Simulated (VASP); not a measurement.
# Ni (P6_3/mmc) in VASP: a series of runs

The runs below take Ni through single point, with r2SCAN.

Everything below comes from runs of VASP 6.6.1. Logs are shortened: lines on timing, memory, paths and dates and some standing lists are left out, and cuts for length are marked.

### 1 The cell of the first run

The structure is hexagonal, space group P6_3/mmc (No. 194). Conventional cell: a = 2.478 Å, b = 2.478 Å, c = 4.087 Å, α = 90.00°, β = 90.00°, γ = 120.00°. Within 3.3 Å of Ni (site symmetry -6m2) lie 12 Ni at 2.48 to 2.49 Å.

### 2 Single point, r2SCAN (volume scaled by 1.04)

Input file POSCAR:

```
Ni
1.0
    2.4780335603      0.0000000000      0.0000000000
   -1.2390167802      2.1460400147      0.0000000000
    0.0000000000      0.0000000000      4.0874365486
Ni
2
Direct
    0.3333333333      0.6666666667      0.2500000000
    0.6666666667      0.3333333333      0.7500000000
```

Input file INCAR.step1:

```
SYSTEM = Ni
  PREC = Accurate
  ENCUT = 520
  ISMEAR = -1
  SIGMA = 0.1
  LREAL = .FALSE.
  LASPH = .TRUE.
  NELM = 80
  NBANDS = 17
  GGA = PE
  ALGO = Normal
  EDIFF = 1E-4
  LWAVE = .TRUE.
  LCHARG = .FALSE.
```

Input file INCAR.step2:

```
SYSTEM = Ni
  PREC = Accurate
  ENCUT = 520
  EDIFF = 1E-6
  ISMEAR = -1
  SIGMA = 0.1
  LREAL = .FALSE.
  LASPH = .TRUE.
  NELM = 80
  ALGO = Normal
  ISIF = 2
  LWAVE = .FALSE.
  LCHARG = .TRUE.
  METAGGA = R2SCAN
  LMIXTAU = .TRUE.
  LELF = .TRUE.
  LVHAR = .TRUE.
  NBANDS = 17
  ISTART = 1
```

Input file KPOINTS:

```
Automatic mesh
0
G
  17 17 9
  0 0 0
```

Potentials or basis: VASP PAW PBE potentials, release 64 (Ni).

The run is started by

```console
$ cat potpaw_PBE.64/Ni/POTCAR > POTCAR
$ cp INCAR.step1 INCAR
$ mpirun -np 1 vasp_std > vasp.out
$ cp INCAR.step2 INCAR
$ mpirun -np 1 vasp_std > vasp.out
```

OUTCAR:

```text
SYSTEM = Ni
   PREC = Accurate
   ENCUT = 520
   EDIFF = 1E-6
   ISMEAR = -1
   LREAL = .FALSE.
   LASPH = .TRUE.
   NELM = 80
   ISIF = 2
   METAGGA = R2SCAN
   ISTART = 1

 ion  position               nearest neighbor table
   1  0.333  0.667  0.250-   2 2.49   2 2.49   2 2.49   2 2.49   2 2.49   2 2.49
   2  0.667  0.333  0.750-   1 2.49   1 2.49   1 2.49   1 2.49   1 2.49   1 2.49

  LATTYP: Found a hexagonal cell.
 ALAT       =     2.4780335603
 C/A-ratio  =     1.6494677934

  Lattice vectors:

 A1 = (   2.4780335603,   0.0000000000,   0.0000000000)
 A2 = (  -1.2390167802,   2.1460400147,   0.0000000000)
 A3 = (   0.0000000000,   0.0000000000,   4.0874365486)

Analysis of symmetry for initial positions (statically):
=====================================================================
 Subroutine PRICEL returns:
 Original cell was already a primitive cell.

 Routine SETGRP: Setting up the symmetry group for a
 hexagonal supercell.

 Subroutine GETGRP returns: Found 24 space group operations
 (whereof 12 operations were pure point group operations)
 out of a pool of 24 trial point group operations.

The static configuration has the point symmetry D_3d.
 The point group associated with its full space group is D_6h.

Analysis of symmetry for dynamics (positions and initial velocities):
=====================================================================
 Subroutine PRICEL returns:
 Original cell was already a primitive cell.

 Routine SETGRP: Setting up the symmetry group for a
 hexagonal supercell.

 Subroutine GETGRP returns: Found 24 space group operations
 (whereof 12 operations were pure point group operations)
 out of a pool of 24 trial point group operations.

The dynamic configuration has the point symmetry D_3d.
 The point group associated with its full space group is D_6h.

 Subroutine INISYM returns: Found 24 space group operations
 (whereof 12 operations are pure point group operations),
 and found     1 'primitive' translations

----------------------------------------------------------------------------------------

                                     Primitive cell

  volume of cell :      21.7368

  direct lattice vectors                    reciprocal lattice vectors
     2.478033560  0.000000000  0.000000000     0.403545786  0.232987268  0.000000000
    -1.239016780  2.146040015  0.000000000     0.000000000  0.465974536  0.000000000
     0.000000000  0.000000000  4.087436549     0.000000000  0.000000000  0.244652116

  length of vectors
     2.478033560  2.478033560  4.087436549     0.465974536  0.465974536  0.244652116

  position of ions in fractional coordinates (direct lattice)
     0.333333333  0.666666667  0.250000000
     0.666666667  0.333333333  0.750000000

  ion indices of the primitive-cell ions
   primitive index   ion index
                 1           1
                 2           2

----------------------------------------------------------------------------------------

 KPOINTS: Automatic mesh

Automatic generation of k-mesh.
 Grid dimensions read from file:
 generate k-points for:   17   17    9

 Generating k-lattice:

  Cartesian coordinates                     Fractional coordinates (reciprocal lattice)
     0.023737987  0.013705133  0.000000000     0.058823529 -0.000000000  0.000000000
     0.000000000  0.027410267  0.000000000     0.000000000  0.058823529  0.000000000
     0.000000000  0.000000000  0.027183568     0.000000000  0.000000000  0.111111111

  Length of vectors
     0.027410267  0.027410267  0.027183568

  Shift w.r.t. Gamma in fractional coordinates (k-lattice)
     0.000000000  0.000000000  0.000000000

 Subroutine IBZKPT returns following result:
 ===========================================

 Found    165 irreducible k-points:

 Following reciprocal coordinates:
            Coordinates               Weight
  0.000000  0.000000  0.000000      1.000000
  0.058824  0.000000  0.000000      6.000000
  0.117647  0.000000  0.000000      6.000000
  0.176471 -0.000000  0.000000      6.000000
  0.235294  0.000000  0.000000      6.000000
  0.294118 -0.000000  0.000000      6.000000
[... 16 lines left out ...]
  0.411765  0.117647  0.000000     12.000000
  0.176471  0.176471  0.000000      6.000000
 [... further k-points ...]
   k-points           NKPTS =    165   k-points in BZ     NKDIM =    165   number of bands    NBANDS=     17
   number of dos      NEDOS =    301   number of ions     NIONS =      2
   total plane-waves  NPLWV =   9720
   dimension x,y,z NGX =    18 NGY =   18 NGZ =   30
   dimension x,y,z NGXF=    36 NGYF=   36 NGZF=   60
   ions per type =               2
   NGX,Y,Z   is equivalent  to a cutoff of  12.08, 12.08, 12.20 a.u.
   NGXF,Y,Z  is equivalent  to a cutoff of  24.15, 24.15, 24.40 a.u.
 SYSTEM =  Ni
   PREC   = accura    normal or accurate (medium, high low for compatibility)
   ISTART =      1    job   : 0-new  1-cont  2-samecut
   ICHARG =      0    charge: 1-file 2-atom 10-const
   ISPIN  =      1    spin polarized calculation?
   LNONCOLLINEAR =      F non collinear calculations
   LSORBIT =      F    spin-orbit coupling
   LASPH  =      T    aspherical Exc in radial PAW
   ENCUT  =  520.0 eV  38.22 Ry    6.18 a.u.   4.61  4.61  7.60*2*pi/ulx,y,z
   NELM   =     80;   NELMIN=  2; NELMDL=  0     # of ELM steps
   EDIFF  = 0.1E-05   stopping-criterion for ELM
   LREAL  =      F    real-space projection
   EDIFFG = 0.1E-04   stopping-criterion for IOM
   NSW    =      0    number of steps for IOM
   IBRION =     -1    ionic relax: 0-MD 1-quasi-New 2-CG
   NFREE  =      0    steps in history (QN), initial steepest desc. (CG)
   ISIF   =      2    stress and relaxation
   ISYM   =      2    0-nonsym 1-usesym 2-fastsym
   POTIM  = 0.5000    time-step for ionic-motion
   TEBEG  =    0.0;   TEEND  =   0.0 temperature during run
   PSTRESS=    0.0 pullay stress
   NELECT =      20.0000    total number of electrons
   NUPDOWN=      -1.0000    fix difference up-down
   EMIN   =  10.00;   EMAX   =-10.00  energy-range for DOS
   EFERMI =   0.00;   METHOD = LEGACY
   ISMEAR =    -1;   SIGMA  =   0.10  broadening in eV -4-tet -1-fermi 0-gaus
   EFERMI_NEDOS =   21; number of points for ismear=-14 and -15
   IALGO  =     38    algorithm
   IMIX   =      4    mixing-type and parameters
     AMIX     =   0.40;   BMIX     =  1.00
     AMIX_MAG =   1.60;   BMIX_MAG =  1.00
  volume/ion in A,a.u.               =      10.87        73.34
  Fermi-wavevector in a.u.,A,eV,Ry     =   1.592280  3.008973 34.495615  2.535356
  Thomas-Fermi vector in A             =   2.690690
   LORBIT       =      0    0 simple, 1 ext, 2 COOP (PROOUT), +10 PAW based schemes
   METAGGA = R2SCAN    functional components
   LHFCALC =     F    Hartree Fock is set to
   AEXX    =    0.0000 exact exchange contribution
   IVDW    =     0    specifies the selected vdW correction
   LEPSILON=     F    determine dielectric tensor
   LRPA    =     F    only Hartree local field effects (RPA)
 non-spin polarized calculation
  energy-cutoff  :      520.00
  volume of cell :       21.74
 maximum number of plane-waves:       598
   NGX =  9   NGY =  9   NGZ = 15

 number of electron      20.0000010 magnetization

 Free energy of the ion-electron system (eV)
  ---------------------------------------------------
  ext. energy  EPLUGINS =         0.00000000
  ---------------------------------------------------
  free energy    TOTEN  =       -23.67384524 eV

  energy without entropy =      -23.48958763  energy(sigma->0) =      -23.58171643

 E-fermi :   9.0115     XC(G=0): -14.3578

 val. band max:        9.0114263441   @ k =   0.4706   0.0000   0.3333
 cond. band min:       9.0119877313   @ k =   0.4118   0.1765   0.2222
 fundamental gap:      0.0005613872
 Fermi energy:         9.0114675953

 k-point     1 :       0.0000    0.0000    0.0000
  band No.  band energies     occupation
      1      -0.1761      2.00000
      2       4.4370      2.00000
      3       7.0818      2.00000
      4       7.1604      2.00000
      5       7.1605      2.00000
      6       7.4354      2.00000
[... 9 lines left out ...]
     16      34.9944      0.00000
     17      35.5117      0.00000

 k-point     2 :       0.0588    0.0000    0.0000
  band No.  band energies     occupation
      1      -0.0498      2.00000
      2       4.5171      2.00000
      3       6.9845      2.00000
      4       7.2152      2.00000
      5       7.2413      2.00000
      6       7.4060      2.00000
[... 9 lines left out ...]
     16      33.5347      0.00000
     17      35.5863      0.00000

 k-point     3 :       0.1176    0.0000    0.0000
  band No.  band energies     occupation
      1       0.3239      2.00000
      2       4.7401      2.00000
      3       6.8184      2.00000
      4       7.2211      2.00000
      5       7.2855      2.00000
      6       7.3745      2.00000
[... 9 lines left out ...]
     16      32.4601      0.00000
     17      35.4742      0.00000

 k-point     4 :       0.1765   -0.0000    0.0000
  band No.  band energies     occupation
      1       0.9286      2.00000
      2       5.0465      2.00000
      3       6.6298      2.00000
      4       6.6464      2.00000
      5       7.1753      2.00000
      6       7.6053      2.00000
[... 9 lines left out ...]
     16      31.6599      0.00000
     17      33.2268      0.00000
[... 343 lines left out ...]
      1       4.5916      2.00000
      2       5.3144      2.00000
      3       5.4131      2.00000
      4       6.4309      2.00000
      5       6.9712      2.00000
      6       7.2169      2.00000
[... 9 lines left out ...]
     16      24.1270      0.00000
     17      25.4348      0.00000

 k-point    23 :       0.4118    0.1176    0.0000
  band No.  band energies     occupation
      1       4.9476      2.00000
      2       5.2006      2.00000
      3       5.3425      2.00000
      4       6.6028      2.00000
      5       6.9896      2.00000
      6       7.1025      2.00000
[... 9 lines left out ...]
     16      22.5326      0.00000
     17      23.9993      0.00000

 k-point    24 :       0.1765    0.1765    0.0000
  band No.  band energies     occupation
      1       2.8961      2.00000
      2       5.6907      2.00000
      3       5.8277      2.00000
      4       6.0860      2.00000
      5       7.0476      2.00000
      6       7.1355      2.00000
[... 9 lines left out ...]
     16      29.6985      0.00000
     17      30.2077      0.00000

 [... further k-points ...]

------------------------ aborting loop because EDIFF is reached ----------------------------------------

  FORCE on cell =-STRESS in cart. coord.  units (eV):
  Direction    XX          YY          ZZ          XY          YZ          ZX
  --------------------------------------------------------------------------------------
  -------------------------------------------------------------------------------------
  Total       -1.0087405     -1.0087405     -1.0283276      0.0000000      0.0000000      0.0000000
  in kB      -74.3522344    -74.3522344    -75.7959590      0.0000000      0.0000000      0.0000000
  external PRESSURE =     -74.8334760 kB  Pullay stress =       0.0000000 kB

 VOLUME and BASIS-vectors are now :
 -----------------------------------------------------------------------------
  energy-cutoff  :      520.00
  volume of cell :       21.74
      direct lattice vectors                 reciprocal lattice vectors
     2.478033560  0.000000000  0.000000000     0.403545786  0.232987268  0.000000000
    -1.239016780  2.146040015  0.000000000     0.000000000  0.465974536  0.000000000
     0.000000000  0.000000000  4.087436549     0.000000000  0.000000000  0.244652116

 POSITION                                       TOTAL-FORCE (eV/Angst)
 -----------------------------------------------------------------------------------
     -0.00000      1.43069      1.02186         0.000000     -0.000000      0.000000
      1.23902      0.71535      3.06558        -0.000000      0.000000      0.000000
 -----------------------------------------------------------------------------------
    total drift:                                0.000000     -0.000000     -0.000000

  FREE ENERGIE OF THE ION-ELECTRON SYSTEM (eV)
  ---------------------------------------------------
  free  energy   TOTEN  =       -23.6738452369 eV

  energy  without entropy=      -23.4895876274  energy(sigma->0) =      -23.58171643
```

Wall time 2.6 min (1 thread of Intel Xeon Platinum 8488C (Sapphire Rapids), shared host); peak memory 0.17 GiB.

Results:

| Property | Result |
| --- | --- |
| Free energy | -23.6738 eV |
| Pressure | -7.5 GPa |
| Band gap on the k mesh | zero (band 10 reaches 9.10 eV, above the bottom of band 11 at 8.59 eV) |

Caveat: the PAW data sets were made with another functional, which shifts forces and pressure a little; the run has no spin polarisation. Spin polarisation is off, so any magnetic state and its effect on volume and gap are missing.

### 3 Single point, r2SCAN (volume scaled by 1.08)

Input file POSCAR:

```
Ni
1.0
    2.5094044040      0.0000000000      0.0000000000
   -1.2547022020      2.1732079622      0.0000000000
    0.0000000000      0.0000000000      4.1391817450
Ni
2
Direct
    0.3333333333      0.6666666667      0.2500000000
    0.6666666667      0.3333333333      0.7500000000
```

Input file INCAR.step1:

```
PREC = Accurate
ENCUT = 520
ISMEAR = -1
SIGMA = 0.1
LREAL = F
LASPH = T
NELM = 60
NBANDS = 17
GGA = PE
ALGO = Normal
EDIFF = 1E-4
LWAVE = T
LCHARG = F
```

Input file INCAR.step2:

```
PREC = Accurate
ENCUT = 520
EDIFF = 1E-6
ISMEAR = -1
SIGMA = 0.1
LREAL = F
LASPH = T
NELM = 60
ALGO = Normal
ISIF = 2
LWAVE = F
LCHARG = F
METAGGA = R2SCAN
LMIXTAU = T
NBANDS = 17
ISTART = 1
```

Input file KPOINTS:

```
Automatic mesh
0
Gamma
  17 17 9
```

Potentials or basis: VASP PAW PBE potentials, release 64 (Ni).

The run is started by

```console
$ cat potpaw_PBE.64/Ni/POTCAR > POTCAR
$ cp INCAR.step1 INCAR
$ mpirun -np 1 vasp_std > vasp.out
$ cp INCAR.step2 INCAR
$ mpirun -np 1 vasp_std > vasp.out
```

It took 2.6 min on 1 thread of Intel Xeon Platinum 8488C (Sapphire Rapids), shared host; peak memory 0.18 GiB.

Results (log left out):

| Property | Result |
| --- | --- |
| Free energy | -23.6175 eV |
| Pressure | -13.8 GPa |
| Band gap on the k mesh | zero (band 10 reaches 8.57 eV, above the bottom of band 11 at 8.08 eV) |

Stress tensor (GPa, compression positive):
```
-13.78   0.00   0.00
  0.00 -13.78   0.00
  0.00   0.00 -13.93
```

Levels at points of the mesh, in eV from the Fermi level:
```csv
k point,band 7,band 8,band 9,band 10,band 11,band 12,band 13,band 14
"(0.00, 0.00, 0.00)",-1.49,-1.09,-1.09,-0.20,-0.19,-0.19,5.94,23.39
```

Caveat: the PAW data sets were made with another functional, which shifts forces and pressure a little; the run has no spin polarisation.
